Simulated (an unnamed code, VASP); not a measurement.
## Al2Ru: VASP beside the unnamed code

```xyz
6
Lattice="0.0000 3.9876 4.3851 2.3506 0.0000 4.3851 2.3506 4.0371 0.0544" Properties=species:S:1:pos:R:3 pbc="T T T"
Al    1.1720    0.6442    2.1991
Al    1.1802    3.3919    2.2179
Al    2.3539    1.3620    4.3921
Al    2.3457    6.6391    4.4277
Ru    3.5259    6.0204    6.6173
Ru    2.3505    4.0105    4.4134
```

Change from the starting cell: shear of c along a, cell held, atoms relaxed: +2.0 %.

Alike in both runs: functional PBEsol; k mesh 10 × 10 × 10; occupations gaussian, width 0.01 eV; no spin polarisation.

The unnamed code relaxed the structure, and its values are those at the end. VASP's run is a single point on that final structure, the one shown.

|  | VASP | unnamed code |
| --- | --- | --- |
| version | VASP 6.6.1 | unnamed code |
| potentials or method | VASP PAW PBE potentials, release 64 (Al, Ru_pv), cutoff 520 eV | scalar-relativistic, plane waves, PAW |
| valence electrons in the cell | 40 | 44 |

|  | VASP | unnamed code | unnamed code less VASP |
| --- | --- | --- | --- |
| gap on the k mesh at the Fermi level (eV) | 0.11 | 0.11 | 0.000 |
| least direct gap on the mesh (eV) | 1.20 | 1.20 | +0.001 |
| pressure (GPa) | 0.3 | 0.2 | -0.11 |

VASP's potentials were made for PBE, not for PBEsol. VASP's potentials hold 40 valence electrons a cell and the unnamed code's 44, so a difference there can come from the potentials and not from the codes. The unnamed code's warnings: stress scf threshold loose.

How long it took:

- unnamed code: 204 s of wall time on 1 thread of an Intel Xeon Platinum 8488C (Sapphire Rapids), started by `dft run input.yaml --threads 1 --pin off --max-ram 2560MiB --backend cpu --events-out ev --progress --plain --runs-dir out`.

Each run was timed once on a shared host, so it is rough. The unnamed code's time covers its whole relaxation, of 4 steps. The unnamed code was a development build. These times show the scale of the cost.
